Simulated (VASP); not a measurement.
A run of VASP 6.6.1:

INCAR

```
PREC = Accurate
ENCUT = 500
EDIFF = 1E-6
ISMEAR = 0
SIGMA = 0.05
LREAL = F
LASPH = T
NELM = 120
ALGO = Normal
ISIF = 2
LWAVE = F
LCHARG = T
GGA = PE
LELF = T
LVHAR = T
NBANDS = 15
GGA_COMPAT = F
```

File KPOINTS:

```
Automatic mesh
0
Gamma
  6 6 6
```

The input POSCAR:

```
RaSe
1.0
    0.0000000000      3.7135356489      3.7135356489
    3.7135356489      0.0000000000      3.7135356489
    3.7135356489      3.7135356489      0.0000000000
Ra Se
1 1
Direct
    0.0000000000      0.0000000000      0.0000000000
    0.2500000000      0.2500000000      0.2500000000
```

Potentials or basis: VASP PAW PBE potentials, release 64 (Ra_sv, Se).

Run with:

```sh
$ cat potpaw_PBE.64/Ra_sv/POTCAR potpaw_PBE.64/Se/POTCAR > POTCAR
$ mpirun -np 1 vasp_std > vasp.out
```

Hardware: 1 thread of Intel(R) Xeon(R) Platinum 8259CL CPU @ 2.50GHz (Skylake/Cascade Lake), with other jobs on the host.

Question: How long does it take, and how much memory?

Answer: It took 59 s on 1 thread of Intel(R) Xeon(R) Platinum 8259CL CPU @ 2.50GHz (Skylake/Cascade Lake) (shared host), peak memory 0.26 GiB. Counts: scf iterations 17, k points 16.
